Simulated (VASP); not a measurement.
Write the native input for VASP 6.6.1 that does the following.

```yaml
Task: single point
Functional: LDA
Potentials_or_basis: VASP PAW LDA potentials, release 64 (Mn_pv, As)
Cutoff: 500 eV
k_mesh: 14 × 14 × 8
Occupations: gaussian, width 0.05 eV
Spin: no spin polarisation
Dipole_correction: no
Further_INCAR_settings: ALGO = Normal; EDIFF = 1e-06; NBANDS = 26
```

The structure of MnAs lies in POSCAR:

```
MnAs
1.0
    3.5013062260      0.0000000000      0.0000000000
   -1.7506531130      3.0322201381      0.0000000000
    0.0000000000      0.0000000000      5.2498967672
Mn As
2 2
Direct
    0.0000000000      0.0000000000      0.0000000000
    0.0000000000      0.0000000000      0.5000000000
    0.3333333333      0.6666666667      0.2500000000
    0.6666666667      0.3333333333      0.7500000000
```

These files were run (other wordings do the same):

INCAR

```
SYSTEM = MnAs
PREC = Accurate ; ENCUT = 500
EDIFF = 1E-6 ; ISMEAR = 0
SIGMA = 0.05 ; LREAL = .False.
LASPH = .True. ; NELM = 120
ALGO = Normal ; ISIF = 2
LWAVE = .False. ; LCHARG = .False.
NBANDS = 26 ; GGA_COMPAT = .False.
```

KPOINTS

```
Automatic mesh
0
Gamma
  14 14 8
  0 0 0
```

Potentials or basis: VASP PAW LDA potentials, release 64 (Mn_pv, As).

Run with:

```console
$ cat potpaw_LDA.64/Mn_pv/POTCAR potpaw_LDA.64/As/POTCAR > POTCAR
$ mpirun -np 1 vasp_std > vasp.out
```

Results of the run:

- Pressure: -7.6 GPa
- Band gap on the k mesh: zero (bands 18 and 19 overlap by 0.45 eV)

Caveat: the cell stands under tension; the run has no spin polarisation.

Run time: 2.2 min on 1 thread of Intel(R) Xeon(R) Processor (Emerald Rapids), on a shared host, peak memory 0.25 GiB.
